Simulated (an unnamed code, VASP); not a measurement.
# TiOsC4N4 in VASP and in the unnamed code

```
CELL_PARAMETERS angstrom
5.81691 0.00000 0.00000
0.00000 5.81691 0.00000
0.00000 0.00000 5.81691
ATOMIC_POSITIONS crystal
Ti 0.50000 0.50000 0.50000
Os 0.00000 0.00000 0.00000
C 0.18947 0.18947 0.18947
C 0.18947 0.81053 0.81053
C 0.81053 0.18947 0.81053
C 0.81053 0.81053 0.18947
N 0.30910 0.30910 0.30910
N 0.30910 0.69090 0.69090
N 0.69090 0.30910 0.69090
N 0.69090 0.69090 0.30910
```

Alike in both runs: task relaxation of cell and atoms; functional PBE; k mesh 8 × 8 × 8; occupations gaussian, width 0.1 eV; no spin polarisation.

|  | VASP | unnamed code |
| --- | --- | --- |
| version | VASP 6.6.1 | unnamed code |
| potentials or method | VASP PAW PBE potentials, release 64 (Ti_sv, Os, C, N) | scalar-relativistic, plane waves, PAW |
| plane-wave cutoff (eV) | 600 | 420 |
| valence electrons in the cell | 56 | 64 |

VASP gave:

| Quantity | Value |
| --- | --- |
| gap on the k mesh at the Fermi level, each at its own relaxed structure (eV) | none |
| relaxed volume (Å³/atom) | 19.74 |
| relaxed length of the cell vector where the two differ most in proportion (Å) | 5.823 |

Question: What did the unnamed code give for the same quantities?

Answer: gap on the k mesh at the Fermi level, each at its own relaxed structure (eV): none; relaxed volume (Å³/atom): 19.68; relaxed length of the cell vector where the two differ most in proportion (Å): 5.817.

A gap of «none» marks a metal or a gap that the smearing closes. VASP's potentials hold 56 valence electrons a cell and the unnamed code's 64, so a difference there can come from the potentials and not from the codes.

Neither program's run includes spin-orbit coupling. Noted on VASP's run: the standard files for N, O and F lose accuracy on very short bonds.

How long it took:

|  | VASP | unnamed code |
| --- | --- | --- |
| wall time | not given | 29 s |
| run on | 1 core | 1 thread |
| processor | AMD EPYC 9R45 (Zen 5) | Intel Xeon 6975P-C (Granite Rapids) |
| launch command | `mpirun -np 1 vasp_std > vasp.out` | `dft run input.yaml --threads 1 --pin off --max-ram 2560MiB --backend cpu --events-out ev --progress --plain --runs-dir out` |

Each run was timed once on a host shared with other jobs, which can slow it. The unnamed code's time covers its whole relaxation, of 2 steps. The unnamed code was a development build. These times show the scale of the cost.
